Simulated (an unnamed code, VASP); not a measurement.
**One calculation of Ba2SeO, two programs**

POSCAR

```
Ba2SeO
1.0
    2.0916922587      1.2076390887      6.9582741749
   -2.0916922587      1.2076390887      6.9582741749
    0.0000000000     -2.4152781773      6.9582741749
O Se Ba
1 1 2
Direct
    1.0000000000      0.0000000000      0.0000000000
    0.5000000000      0.5000000000      0.5000000000
    0.2637296068      0.2637296068      0.2637296068
    0.7362703932      0.7362703932      0.7362703932
```

File INCAR.step1:

```
  PREC = Accurate
  ENCUT = 520
  ISMEAR = 0
  SIGMA = 0.01
  LREAL = False
  LASPH = True
  NELM = 60
  NBANDS = 24
  GGA = PE
  ALGO = Normal
  EDIFF = 1E-4
  LWAVE = True
  LCHARG = False
```

File INCAR.step2:

```
  PREC = Accurate
  ENCUT = 520
  EDIFF = 1E-6
  ISMEAR = 0
  SIGMA = 0.01
  LREAL = False
  LASPH = True
  NELM = 60
  ALGO = Normal
  ISIF = 2
  LWAVE = False
  LCHARG = False
  METAGGA = R2SCAN
  LMIXTAU = True
  NBANDS = 24
  ISTART = 1
```

Contents of KPOINTS:

```
regular mesh
0
Gamma
  6 6 6
```

Input for the unnamed code:

```yaml
crystal:
  lattice:
    - [2.0916922587, 1.2076390887, 6.9582741749]
    - [-2.0916922587, 1.2076390887, 6.9582741749]
    - [0.0, -2.4152781773, 6.9582741749]
  atoms:
    - { symbol: O, position: [1.0, 0.0, 0.0] }
    - { symbol: Se, position: [0.5, 0.5, 0.5] }
    - { symbol: Ba, position: [0.2637296068, 0.2637296068, 0.2637296068] }
    - { symbol: Ba, position: [0.7362703932, 0.7362703932, 0.7362703932] }
kpoints:
  mp_grid: { grid: [6, 6, 6] }
hamiltonian:
  xc: r2scan
scf:
  occupations: { method: fixed }
  n_extra_bands: 5
output:
  forces: true
  stress: true
  eigenvalues: true
```

Alike in both runs: task single point; functional r2SCAN; k mesh 6 × 6 × 6; no spin polarisation.

|  | VASP | unnamed code |
| --- | --- | --- |
| version | VASP 6.6.1 | unnamed code |
| potentials or method | VASP PAW PBE potentials, release 64 (O, Se, Ba_sv) | plane waves, PAW |
| plane-wave cutoff (eV) | 520 | 500 |
| occupations | gaussian, width 0.01 eV | fixed |
| valence electrons in the cell | 32 | 42 |

The unnamed code gave:

| Property | Result |
| --- | --- |
| gap on the k mesh at the Fermi level (eV) | 2.02 |
| pressure (GPa) | 3.7 |
| traceless stress, the component that is largest in VASP (GPa) | 0.12 |
| rms of the force components (eV/Å) | 0.071 |

Question: What did VASP give for the same quantities?

Answer: gap on the k mesh at the Fermi level (eV): 1.91; pressure (GPa): 4.9; traceless stress, the component that is largest in VASP (GPa): 0.13; rms of the force components (eV/Å): 0.055.

VASP's potentials were made for PBE, not for r2SCAN. Atom by atom the forces differ by 0.016 eV/Å (rms over components). VASP's potentials hold 32 valence electrons a cell and the unnamed code's 42, so a difference there can come from the potentials and not from the codes.

Neither program's run includes spin-orbit coupling.

Time and hardware:

|  | unnamed code | VASP |
| --- | --- | --- |
| wall time | 8.9 s | not given |
| run on | 2 threads | 1 core |
| processor | Arm Neoverse V1 | Intel Xeon Platinum 8259CL (Skylake/Cascade Lake) |
| launch command | `dft run input.yaml --threads 2 --pin off --max-ram 2764MiB --backend cpu --events-out ev --progress --plain --runs-dir out` | `mpirun -np 1 vasp_std > vasp.out` |

Each time is that of a single run on a host shared with other jobs, which can slow it. A run may also have computed things that aren't shown. The unnamed code was a development build. These times show the scale of the cost.
